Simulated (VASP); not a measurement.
Wanted: the native input for a VASP 6.6.1 run.

* Task: single point
* Functional: PBE
* Potentials or basis: VASP PAW PBE potentials, release 64 (Cu, Cr_pv, O)
* Cutoff: 600 eV
* k mesh: 10 × 10 × 10
* Occupations: fermi-dirac, width 0.05 eV
* Spin: collinear spin, ferromagnetic start
* Starting moments: [0.6, 3.0, 0.0, 0.0] μB
* Dipole correction: no
* Further INCAR settings: ALGO = Normal; EDIFF = 1e-06; NBANDS = 30

The structure of CrCuO2 lies in POSCAR:

```
CrCuO2
1.0
    1.4965459823      0.8640312257      5.7377494445
   -1.4965459823      0.8640312257      5.7377494445
    0.0000000000     -1.7280624515      5.7377494445
Cu Cr O
1 1 2
Direct
    0.0000000000      0.0000000000      0.0000000000
    0.5000000000      0.5000000000      0.5000000000
    0.8920800000      0.8920800000      0.8920800000
    0.1079200000      0.1079200000      0.1079200000
```

These files were run (other wordings do the same):

INCAR

```
PREC = Accurate
ENCUT = 600
EDIFF = 1E-6
ISMEAR = -1
SIGMA = 0.05
LREAL = False
LASPH = True
NELM = 200
ALGO = Normal
ISIF = 2
LWAVE = False
LCHARG = False
ISPIN = 2
MAGMOM = 0.6 3 0 0
LORBIT = 11
LMAXMIX = 4
GGA = PE
NBANDS = 30
GGA_COMPAT = False
```

KPOINTS

```
Automatic mesh
0
Gamma
  10 10 10
```

Potentials or basis: VASP PAW PBE potentials, release 64 (Cu, Cr_pv, O).

Launch:

```console
$ cat potpaw_PBE.64/Cu/POTCAR potpaw_PBE.64/Cr_pv/POTCAR potpaw_PBE.64/O/POTCAR > POTCAR
$ mpirun -np 1 vasp_std > vasp.out
```

It gave:

* Pressure: 1.1 GPa
* Largest force: 0.103 eV/Å
* Band gap on the k mesh: 1.08 eV (least direct gap 1.25 eV)
* Net moment: 3.00 μB per cell
* Site moments: Cu +0.03; Cr +2.84; O -0.01 μB
* Valence electrons inside the program's atomic spheres: Cu 9.94; Cr 10.70; O 5.04

Wall time 31 min on 1 thread of Intel(R) Xeon(R) Platinum 8259CL CPU @ 2.50GHz (Skylake/Cascade Lake) (shared host), peak memory 0.6 GiB.
